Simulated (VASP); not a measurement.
Here is a VASP 6.6.1 calculation.

INCAR

```
PREC = Accurate ; ENCUT = 600
EDIFF = 1E-6 ; ISMEAR = -1
SIGMA = 0.05 ; LREAL = F
LASPH = T ; NELM = 120
ALGO = Normal ; ISIF = 2
LWAVE = F ; LCHARG = F
GGA = PE ; NBANDS = 14
GGA_COMPAT = F
```

Contents of KPOINTS:

```
Automatic mesh
0
Gamma
  10 10 10
```

File POSCAR:

```
TaC
1.0
    0.0000000000      2.2522533547      2.2522533547
    2.2522533547      0.0000000000      2.2522533547
    2.2522533547      2.2522533547      0.0000000000
Ta C
1 1
Direct
    0.0000000000      0.0000000000      0.0000000000
    0.5000000000      0.5000000000      0.5000000000
```

Potentials or basis: VASP PAW PBE potentials, release 64 (Ta_pv, C).

Launch:

```console
$ cat potpaw_PBE.64/Ta_pv/POTCAR potpaw_PBE.64/C/POTCAR > POTCAR
$ mpirun -np 1 vasp_std > vasp.out
```

Q: Predict the pressure.

A: -5.6 GPa.

Q: Estimate the band gap on the k mesh.

A: Zero (an odd number of electrons rules out a gap without spin polarisation).

Caveat: the cell stands under tension; spin-orbit coupling is left out, which moves the levels of the heavy elements.

Run time: the PBE single point behind this (2 atoms in its input) took 29 s on one MPI rank of Intel Xeon Platinum 8375C (Ice Lake). The host was shared, so the time is rough.
